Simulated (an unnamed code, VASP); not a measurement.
# MgW: VASP beside the unnamed code

INCAR

```
SYSTEM = MgW
PREC = Accurate
ENCUT = 600
EDIFF = 1E-6
ISMEAR = 0
SIGMA = 0.1
LREAL = .False.
LASPH = .True.
NELM = 60
ALGO = Normal
ISIF = 3
LWAVE = .False.
LCHARG = .False.
GGA = PE
IBRION = 2
NSW = 90
EDIFFG = -0.04
```

Contents of KPOINTS:

```
regular mesh
0
Gamma
  4 4 6
  0 0 0
```

File POSCAR:

```
MgW
1.0
    2.8418342000     -3.7716452900      0.0000000000
    2.8418342000      3.7716452900      0.0000000000
    0.0000000000      0.0000000000      3.2504928100
Mg W
1 1
Direct
    0.5000000000      0.5000000000      0.0000000000
    0.0000000000      0.0000000000      0.0000000000
```

Input for the unnamed code:

```yaml
crystal:
  lattice:
    - [2.8418342, -3.77164529, 0.0]
    - [2.8418342, 3.77164529, 0.0]
    - [0.0, 0.0, 3.25049281]
  atoms:
    - { symbol: Mg, position: [0.5, 0.5, 0.0] }
    - { symbol: W, position: [0.0, 0.0, 0.0] }
basis:
  ecutwfc: 420
kpoints:
  mp_grid: { grid: [4, 4, 6] }
hamiltonian:
  xc: pbe
scf:
  occupations: { method: gaussian, width: 0.1 }
  lower_state_search: "off"
output:
  forces: true
  stress: true
  eigenvalues: true
relax:
  adjacent_minimum: "off"
  f_tol: 0.04
  max_steps: 70
  cell: { stress_tol: 0.4 }
```

Alike in both runs: task relaxation of cell and atoms; functional PBE; k mesh 4 × 4 × 6; occupations gaussian, width 0.1 eV; no spin polarisation.

|  | VASP | unnamed code |
| --- | --- | --- |
| version | VASP 6.6.1 | unnamed code |
| potentials or method | VASP PAW PBE potentials, release 64 (Mg, W_sv), cutoff 600 eV | scalar-relativistic, plane waves, PAW |
| valence electrons in the cell | 16 | 24 |

The unnamed code gave:

- gap on the k mesh at the Fermi level, each at its own relaxed structure (eV): none
- relaxed volume (Å³/atom): 19.19
- relaxed cell length with the largest relative difference (Å): 2.562

Task: What did VASP give for the same quantities?

Result: gap on the k mesh at the Fermi level, each at its own relaxed structure (eV): none; relaxed volume (Å³/atom): 19.21; relaxed cell length with the largest relative difference (Å): 2.565.

A gap of «none» marks a metal or a gap that the smearing closes. VASP's potentials hold 16 valence electrons a cell and the unnamed code's 24, so a difference there can come from the potentials and not from the codes.

Neither program's run includes spin-orbit coupling. Noted on VASP's run: the volume moved by over 15 %.

How long it took:

- unnamed code: 17 s of wall time on 1 thread of an Arm Neoverse V2, started by `dft run input.yaml --threads 1 --pin off --max-ram 2048MiB --backend cpu --events-out ev --progress --plain --runs-dir out`.

Each time is that of a single run on a shared host, so it is rough. The unnamed code's time covers its whole relaxation, of 10 steps. The unnamed code was a development build. These times show the scale of the cost.
